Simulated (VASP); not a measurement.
Runs of VASP 6.6.1 on Al2O3. The structure is that of space group P-6m2 (No. 187), or close to it. The cells are those of the table. 

```tsv
cell	gap on the mesh (eV)	pressure (GPa)	largest force (eV/Å)
a = 2.910, b = 2.910, c = 9.419 Å, angles 90.0, 90.0, 120.0°, 5 atoms	4.52	-9.9	0.78
a = 2.832, b = 2.832, c = 9.168 Å, angles 90.0, 90.0, 120.0°, 5 atoms	5.23	(c)	0.18
a = 2.959, b = 2.959, c = 9.579 Å, angles 90.0, 90.0, 120.0°, 5 atoms	(b)	-15.1	1.26
a = 2.858, b = 2.858, c = 9.253 Å, angles 90.0, 90.0, 120.0°, 5 atoms	4.98	(a)	0.19
a = 2.805, b = 2.805, c = 9.081 Å, angles 90.0, 90.0, 120.0°, 5 atoms	5.49	6.4	0.56
```

Alike in all rows: task single point; level LDA; potentials or basis VASP PAW LDA potentials, release 64 (Al, O); no spin polarisation; k mesh 12 × 12 × 2; cutoff (eV) 600; smearing fermi-dirac 0.1 eV.

Question: Fill in the values left out.

Answer: (a) -2.9; (b) 4.09; (c) 1.5.

Caveats: the cell stands under tension (at least some runs); the stress differs along the axes, from -17 to -11 GPa (at least some runs); forces of over 1 eV/Å act on the atoms, so gaps and moduli don't describe the material at rest (at least some runs); the cell stands under pressure (at least some runs).

A k mesh can miss the band edges.

Timing: 5 timed runs behind this (LDA single point; inputs of 5 atoms) took 28 to 96 s of wall time each (median 50 s), on one MPI rank of Intel Xeon (Emerald Rapids) or Intel Xeon 8481C. Launch command: `mpirun -np 1 vasp_std > vasp.out`. The hosts were shared, so the times are rough.
